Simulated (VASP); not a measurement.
Runs of VASP 6.6.1 on In2O3. The structure is that of space group R-3c (No. 167), or close to it. The cells are those of the table. 

```csv
cell,gap on the mesh (eV),pressure (GPa),largest force (eV/Å)
"a = 5.277 Å, angles 56.9°, 10 atoms",2.85,85.4,1.03
"a = 5.438 Å, angles 55.0°, 10 atoms",2.54,(b),0.35
"a = 6.035 Å, angles 58.5°, 10 atoms",none,-22.8,0.21
"a = 6.194 Å, angles 56.9°, 10 atoms",none,(a),0.34
```

Alike in all rows: task single point; level LDA; potentials or basis VASP PAW LDA potentials, release 64 (In_d, O); no spin polarisation; k mesh 6 × 6 × 6; cutoff (eV) 520; smearing gaussian 0.05 eV.

Estimate the missing entries.

(a) -24.6; (b) 66.2.

Caveats: spin-orbit coupling is left out, which moves the levels of the heavy elements; semilocal functionals underestimate gaps, and a narrow one can read as zero (at least some runs); the stress differs along the axes, from 77 to 90 GPa (at least some runs); forces of over 1 eV/Å act on the atoms, so gaps and moduli don't describe the material at rest (at least some runs); the stress differs along the axes, from 53 to 73 GPa (at least some runs); the stress differs along the axes, from -26 to -17 GPa (at least some runs); the cell stands under tension (at least some runs).

A k mesh can miss the band edges, and the runs leave out spin-orbit coupling on In.

A gap of «none» marks levels without a gap at the run's occupations.

Run times: 4 timed runs behind this (LDA single point; inputs of 10 atoms) needed 97 s to 3 min of wall time each, on one MPI rank of Intel Xeon 6975P-C (Granite Rapids). Launch command: `mpirun -np 1 vasp_std > vasp.out`. The hosts were shared with other jobs.
